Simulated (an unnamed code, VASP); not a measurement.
# H2S: VASP beside the unnamed code

Contents of INCAR:

```
SYSTEM = H2S
PREC = Accurate
ENCUT = 1000
EDIFF = 1E-6
ISMEAR = 0
SIGMA = 0.005
LREAL = .False.
LASPH = .True.
NELM = 120
ALGO = Normal
ISIF = 2
LWAVE = .False.
LCHARG = .False.
GGA = PE
IVDW = 12
NBANDS = 11
GGA_COMPAT = .False.
NELMDL = -8
```

KPOINTS

```
Automatic mesh
0
Gamma
  1 1 1
  0 0 0
```

POSCAR

```
H2S
1.0
   12.3255669104      0.0000000000      0.0000000000
    0.0000000000     12.8255669104      0.0000000000
    0.0000000000      0.0000000000     13.3255669104
S H
1 2
Direct
    0.5294691500      0.5110600700      0.4594833100
    0.5162436300      0.4312875900      0.5244762600
    0.4663476000      0.5742980600      0.5158113300
```

Input for the unnamed code:

```yaml
crystal:
  lattice:
    - [12.3255669104, 0.0, 0.0]
    - [0.0, 12.8255669104, 0.0]
    - [0.0, 0.0, 13.3255669104]
  atoms:
    - { symbol: S, position: [0.52946915, 0.51106007, 0.45948331] }
    - { symbol: H, position: [0.51624363, 0.43128759, 0.52447626] }
    - { symbol: H, position: [0.4663476, 0.57429806, 0.51581133] }
hamiltonian:
  xc: pbe
  dispersion: d3bj
kpoints:
  mp_grid: { grid: [1, 1, 1] }
scf:
  occupations: { method: gaussian, width: 0.005 }
  max_iter: 140
  lower_state_search: "off"
output:
  forces: true
basis:
  ecutwfc: 550
```

Alike in both runs: task single point; functional PBE; dispersion D3(BJ); k mesh 1 × 1 × 1; occupations gaussian, width 0.005 eV; no spin polarisation.

|  | VASP | unnamed code |
| --- | --- | --- |
| version | VASP 6.6.1 | unnamed code |
| potentials or method | VASP PAW PBE potentials, release 64 (S, H_h) | scalar-relativistic, plane waves, PAW |
| plane-wave cutoff (eV) | 1000 | 550 |
| valence electrons in the cell | 8 | 8 |

```csv
,VASP,unnamed code,unnamed code less VASP
rms of the force components (eV/Å),0.044,0.014,-0.0295
```

Atom by atom the forces differ by 0.053 eV/Å (rms over components).

How long it took:

|  | VASP | unnamed code |
| --- | --- | --- |
| wall time | not given | 2.5 s |
| run on | 1 core | 2 threads |
| processor | AMD EPYC 7571 | AMD EPYC 7R13 (Zen 3) |
| GPUs | none | 1 NVIDIA H100 GPU |
| launch command | `mpirun -np 1 vasp_gam > vasp.out` | not recorded |

Each run was timed once on a shared host, so it is rough. A run may also have computed things that aren't shown. The unnamed code was a development build.
